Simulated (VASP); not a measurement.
# PtS2 in VASP: single point with r2SCAN

Aim: the single point of PtS2 with r2SCAN.

Program: VASP 6.6.1. These are calculated values, not measurements. Logs are shortened: lines on timing, memory, paths and dates and some standing lists are left out, and cuts for length are marked.

**1. The cell of the first run**

The cell holds a slab with vacuum, 3 atoms: a = 3.503 Å, b = 3.503 Å, c = 29.685 Å, α = 90.00°, β = 90.00°, γ = 120.00°.

**2. Single point, r2SCAN, non-collinear spin, zero start, spin-orbit coupling (strain -1.0%)**

POSCAR reads:

```
PtS2
1.0
    3.5026231944      0.0000000000      0.0000000000
   -1.7513115972      3.0333606662      0.0000000000
    0.0000000000      0.0000000000     29.6849614792
Pt S
1 2
Direct
    0.0000000000      0.0000000000      0.3031838194
    0.3333333333      0.6666666667      0.3455925748
    0.6666666667      0.3333333333      0.2607750640
```

INCAR.step1 reads:

```
SYSTEM = PtS2
PREC = Accurate ; ENCUT = 520
ISMEAR = 0 ; SIGMA = 0.01
LREAL = .FALSE. ; LASPH = .TRUE.
NELM = 150 ; MAGMOM = 0 0 0 0 0 0 0 0 0
LSORBIT = .TRUE. ; GGA_COMPAT = .FALSE.
LMAXMIX = 4 ; LDIPOL = .TRUE.
IDIPOL = 3 ; DIPOL = 0.5 0.5 0.303
NBANDS = 35 ; GGA = PE
ALGO = Normal ; EDIFF = 1E-4
LWAVE = .TRUE. ; LCHARG = .FALSE.
```

INCAR.step2 reads:

```
SYSTEM = PtS2
PREC = Accurate ; ENCUT = 520
EDIFF = 1E-6 ; ISMEAR = 0
SIGMA = 0.01 ; LREAL = .FALSE.
LASPH = .TRUE. ; NELM = 150
ALGO = Normal ; ISIF = 2
LWAVE = .FALSE. ; LCHARG = .FALSE.
MAGMOM = 0 0 0 0 0 0 0 0 0 ; LORBIT = 11
LSORBIT = .TRUE. ; GGA_COMPAT = .FALSE.
LORBMOM = .TRUE. ; LMAXMIX = 4
LDIPOL = .TRUE. ; IDIPOL = 3
DIPOL = 0.5 0.5 0.303 ; METAGGA = R2SCAN
LMIXTAU = .TRUE. ; NBANDS = 35
ISTART = 1
```

KPOINTS reads:

```
regular mesh
0
G
  12 12 1
  0 0 0
```

Potentials or basis: VASP PAW PBE potentials, release 64 (Pt, S).

Command:

```sh
cat potpaw_PBE.64/Pt/POTCAR potpaw_PBE.64/S/POTCAR > POTCAR
cp INCAR.step1 INCAR
mpirun -np 1 vasp_ncl > vasp.out
cp INCAR.step2 INCAR
mpirun -np 1 vasp_ncl > vasp.out
```

OUTCAR:

```text
SYSTEM = PtS2
   PREC = Accurate
   ENCUT = 520
   EDIFF = 1E-6
   ISMEAR = 0
   LREAL = .FALSE.
   LASPH = .TRUE.
   NELM = 150
   ISIF = 2
   LORBIT = 11
   LSORBIT = .TRUE.
   METAGGA = R2SCAN
   ISTART = 1

 ion  position               nearest neighbor table
   1  0.000  0.000  0.303-   3 2.38   2 2.38   3 2.38   2 2.38   3 2.38   2 2.38
   2  0.333  0.667  0.346-   1 2.38   1 2.38   1 2.38
   3  0.667  0.333  0.261-   1 2.38   1 2.38   1 2.38

  LATTYP: Found a hexagonal cell.
 ALAT       =     3.5026231944
 C/A-ratio  =     8.4750656384

  Lattice vectors:

 A1 = (   3.5026231944,   0.0000000000,   0.0000000000)
 A2 = (  -1.7513115972,   3.0333606662,   0.0000000000)
 A3 = (   0.0000000000,   0.0000000000,  29.6849614792)

Analysis of symmetry for initial positions (statically):
=====================================================================
 Subroutine PRICEL returns:
 Original cell was already a primitive cell.

 Routine SETGRP: Setting up the symmetry group for a
 hexagonal supercell.

 Subroutine GETGRP returns: Found 12 space group operations
 (whereof  6 operations were pure point group operations)
 out of a pool of 24 trial point group operations.

The static configuration has the point symmetry C_3v.
 The point group associated with its full space group is D_3d.

Analysis of symmetry for dynamics (positions and initial velocities):
=====================================================================
 Subroutine PRICEL returns:
 Original cell was already a primitive cell.

 Routine SETGRP: Setting up the symmetry group for a
 hexagonal supercell.

 Subroutine GETGRP returns: Found 12 space group operations
 (whereof  6 operations were pure point group operations)
 out of a pool of 24 trial point group operations.

The dynamic configuration has the point symmetry C_3v.
 The point group associated with its full space group is D_3d.

Analysis of structural, dynamic, and magnetic symmetry:
=====================================================================
 Subroutine PRICEL returns:
 Original cell was already a primitive cell.

 Routine SETGRP: Setting up the symmetry group for a
 hexagonal supercell.

 Subroutine GETGRP returns: Found 12 space group operations
 (whereof  6 operations were pure point group operations)
 out of a pool of 24 trial point group operations.

The overall configuration has the point symmetry C_3v.
 The point group associated with its full space group is D_3d.

 Subroutine INISYM returns: Found 12 space group operations
[... 885 lines left out ...]
      1.75131      1.01112      7.74110        -0.000000      0.000000     -0.030050
 -----------------------------------------------------------------------------------
    total drift:                               -0.000000      0.000000     -0.000029

  FREE ENERGIE OF THE ION-ELECTRON SYSTEM (eV)
  ---------------------------------------------------
  free  energy   TOTEN  =       -69.1913052498 eV

  energy  without entropy=      -69.1913052498  energy(sigma->0) =      -69.19130525

 vacuum level on the upper side and lower side of the slab         2.110         2.110

 orbital moment (x)

 # of ion     p       d       tot
 ----------------------------------------
  1        -0.000   0.000   0.000
  2        -0.000   0.000  -0.000
  3        -0.000   0.000  -0.000
 ----------------------------------------
           -0.000   0.000   0.000

 orbital moment (y)

 # of ion     p       d       tot
 ----------------------------------------
  1         0.000   0.000   0.000
  2         0.000   0.000   0.000
  3         0.000   0.000   0.000
 ----------------------------------------
            0.000   0.000   0.000

 orbital moment (z)

 # of ion     p       d       tot
 ----------------------------------------
  1         0.000   0.000   0.000
  2         0.000   0.000   0.000
  3         0.000   0.000   0.000
 ----------------------------------------
            0.000   0.000   0.000

 Spin-Orbit-Coupling matrix elements

 Ion:    1  E_soc:     -0.7476333
 l=   1
     0.0000000    -0.0328522    -0.0345583
    -0.0328522     0.0000000    -0.0328522
    -0.0345583    -0.0328522     0.0000000
 l=   2
     0.0000000    -0.0205183     0.0000000    -0.0205183    -0.0672234
    -0.0205183     0.0000000    -0.0497932    -0.0246711    -0.0205183
     0.0000000    -0.0497932     0.0000000    -0.0497932     0.0000000
    -0.0205183    -0.0246711    -0.0497932     0.0000000    -0.0205183
    -0.0672234    -0.0205183     0.0000000    -0.0205183     0.0000000
 l=   3
     0.0000000     0.0000000     0.0000000     0.0000000     0.0000000     0.0000000     0.0000000
     0.0000000     0.0000000     0.0000000     0.0000000     0.0000000     0.0000000     0.0000000
     0.0000000     0.0000000     0.0000000     0.0000000     0.0000000     0.0000000     0.0000000
     0.0000000     0.0000000     0.0000000     0.0000000     0.0000000     0.0000000     0.0000000
[... 29 lines left out ...]
 l=   2
     0.0000000     0.0000000     0.0000000     0.0000000     0.0000000
     0.0000000     0.0000000     0.0000000     0.0000000     0.0000000
     0.0000000     0.0000000     0.0000000     0.0000000     0.0000000
     0.0000000     0.0000000     0.0000000     0.0000000     0.0000000
     0.0000000     0.0000000     0.0000000     0.0000000     0.0000000
 l=   3
     0.0000000     0.0000000     0.0000000     0.0000000     0.0000000     0.0000000     0.0000000
     0.0000000     0.0000000     0.0000000     0.0000000     0.0000000     0.0000000     0.0000000
     0.0000000     0.0000000     0.0000000     0.0000000     0.0000000     0.0000000     0.0000000
     0.0000000     0.0000000     0.0000000     0.0000000     0.0000000     0.0000000     0.0000000
     0.0000000     0.0000000     0.0000000     0.0000000     0.0000000     0.0000000     0.0000000
     0.0000000     0.0000000     0.0000000     0.0000000     0.0000000     0.0000000     0.0000000
     0.0000000     0.0000000     0.0000000     0.0000000     0.0000000     0.0000000     0.0000000

 total charge

# of ion       s       p       d       tot
------------------------------------------
    1        0.694   0.810   7.942   9.447
    2        1.348   2.311   0.000   3.659
    3        1.348   2.311   0.000   3.659
--------------------------------------------------
tot          3.390   5.433   7.942  16.765

 magnetization (x)

# of ion       s       p       d       tot
------------------------------------------
    1        0.000   0.000   0.000   0.000
    2        0.000  -0.000   0.000  -0.000
    3        0.000  -0.000   0.000  -0.000
--------------------------------------------------
tot          0.000  -0.000   0.000  -0.000

 magnetization (y)

# of ion       s       p       d       tot
------------------------------------------
    1       -0.000  -0.000   0.000  -0.000
    2        0.000  -0.000   0.000  -0.000
    3        0.000  -0.000   0.000  -0.000
--------------------------------------------------
tot         -0.000  -0.000   0.000  -0.000

 magnetization (z)

# of ion       s       p       d       tot
------------------------------------------
    1       -0.000   0.000   0.000   0.000
    2       -0.000   0.000   0.000   0.000
    3        0.000   0.000   0.000   0.000
--------------------------------------------------
tot         -0.000   0.000   0.000   0.000
```

OUTCAR.step1:

```text
SYSTEM = PtS2
   PREC = Accurate
   ENCUT = 520
   ISMEAR = 0
   LREAL = .FALSE.
[... 1017 lines left out ...]
     0.0000000     0.0000000     0.0000000     0.0000000     0.0000000     0.0000000     0.0000000
     0.0000000     0.0000000     0.0000000     0.0000000     0.0000000     0.0000000     0.0000000
     0.0000000     0.0000000     0.0000000     0.0000000     0.0000000     0.0000000     0.0000000
     0.0000000     0.0000000     0.0000000     0.0000000     0.0000000     0.0000000     0.0000000
     0.0000000     0.0000000     0.0000000     0.0000000     0.0000000     0.0000000     0.0000000
     0.0000000     0.0000000     0.0000000     0.0000000     0.0000000     0.0000000     0.0000000

=======================================================================

 ========================================================
```

Run time: 2.6 h. Hardware: 1 thread of Oxide Virtual Turin-like, shared host; peak memory 1.6 GiB.

What came out:

* Free energy: -69.1913 eV
* Largest force: 0.030 eV/Å
* Net moment: 0.00 μB per cell
* Valence electrons inside the program's atomic spheres: Pt 9.45; S 3.66

Forces on the atoms (eV/Å):
```
Pt   0.000  0.000  0.000
S    0.000  0.000  0.030
S    0.000  0.000 -0.030
```

Moments on the atoms (μB; x, y, z):
```
Pt  0.00 0.00 0.00
S   0.00 0.00 0.00
S   0.00 0.00 0.00
```

Caveat: the cell differs from its parent crystal (strain -1.0%); the PAW data sets were made with another functional, which shifts forces and pressure a little.
